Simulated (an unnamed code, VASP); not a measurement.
# Two plane-wave programs on Zn2Ga2O3

```xyz
7
Lattice="3.0471 0.0000 0.0000 -1.5236 2.6389 0.0000 0.0000 0.0000 13.3286" Properties=species:S:1:pos:R:3 pbc="T T T"
Zn    0.0000    0.0000    8.7591
Zn    1.5236    0.8796   10.8015
Ga    0.0000    0.0000    4.2056
Ga    1.5236    0.8796    1.1289
O     0.0000    0.0000    2.3646
O     1.5236    0.8796    4.8890
O     0.0000    1.7592    0.3062
```

Alike in both runs: functional PBE; k mesh 12 × 12 × 4; occupations gaussian, width 0.1 eV; no spin polarisation.

The unnamed code relaxed the structure, and its values are those at the end. VASP's run is a single point on that final structure, the one shown.

```csv
,VASP,unnamed code
version,VASP 6.6.1,unnamed code
potentials or method,"VASP PAW PBE potentials, release 64 (Zn, Ga_d, O)","scalar-relativistic, plane waves, PAW"
plane-wave cutoff (eV),520,420
valence electrons in the cell,68,68
```

|  | VASP | unnamed code | unnamed code less VASP |
| --- | --- | --- | --- |
| gap on the k mesh at the Fermi level (eV) | none | none | - |
| pressure (GPa) | 0.4 | 0.0 | -0.40 |
| rms of the force components (eV/Å) | 0.016 | 0.000 | -0.0162 |

A gap of «none» marks a metal or a gap that the smearing closes. The functional is the same, so the differences come from potentials, cutoffs and numerics.

Run times:

- unnamed code: 202 s of wall time on 3 threads of an Intel Xeon at 2.7 GHz, started by `dft run input.yaml --threads 3 --pin off --max-ram 7680MiB --backend cpu --events-out ev --progress --plain --runs-dir out`.

Each run was timed once on a shared host, so it is rough. The unnamed code's time covers its whole relaxation, of 17 steps. The unnamed code was a development build.
